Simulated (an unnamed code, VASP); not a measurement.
# Cd12C: VASP beside the unnamed code

```
Cd C
1.0
     5.96000    0.00000    0.00000
    -4.47000    7.74227    0.00000
     0.00000    0.00000    5.62028
Cd C
12 1
Direct
  0.01347 0.98715 0.00407
  0.17390 0.20746 0.45826
  0.99568 0.31747 0.99084
  0.17455 0.55604 0.48427
  0.01726 0.66113 0.01767
  0.17374 0.88157 0.53506
  0.51615 0.98897 0.96586
  0.67217 0.20890 0.46635
  0.51701 0.31602 0.99695
  0.69575 0.55367 0.48499
  0.51686 0.66342 0.02394
  0.67764 0.88412 0.49788
  0.34673 0.43569 0.73905
```

Alike in both runs: functional PBE; k mesh 3 × 2 × 3; occupations gaussian, width 0.1 eV; no spin polarisation.

The unnamed code relaxed the structure, and its values are those at the end. VASP's run is a single point on that final structure, the one shown.

|  | VASP | unnamed code |
| --- | --- | --- |
| version | VASP 6.6.1 | unnamed code |
| potentials or method | VASP PAW PBE potentials, release 64 (Cd, C) | scalar-relativistic, plane waves, PAW |
| plane-wave cutoff (eV) | 520 | 420 |
| valence electrons in the cell | 148 | 244 |

|  | VASP | unnamed code | unnamed code less VASP |
| --- | --- | --- | --- |
| rms of the force components (eV/Å) | 0.016 | 0.006 | -0.0102 |

VASP's potentials hold 148 valence electrons a cell and the unnamed code's 244, so a difference there can come from the potentials and not from the codes.

The k mesh is coarse, so the values compare programs but aren't converged.

Cost of the runs:

- unnamed code: 36 s of wall time on 4 threads of an AMD EPYC 9R45 (Zen 5), started by `dft run input.yaml --threads 4 --pin off --max-ram 10240MiB --backend cpu --events-out ev --progress --plain --runs-dir out`.

Each time is that of a single run on a shared host, so it is rough. The unnamed code's time covers its whole relaxation, of 17 steps. The unnamed code was a development build. These times show the scale of the cost.
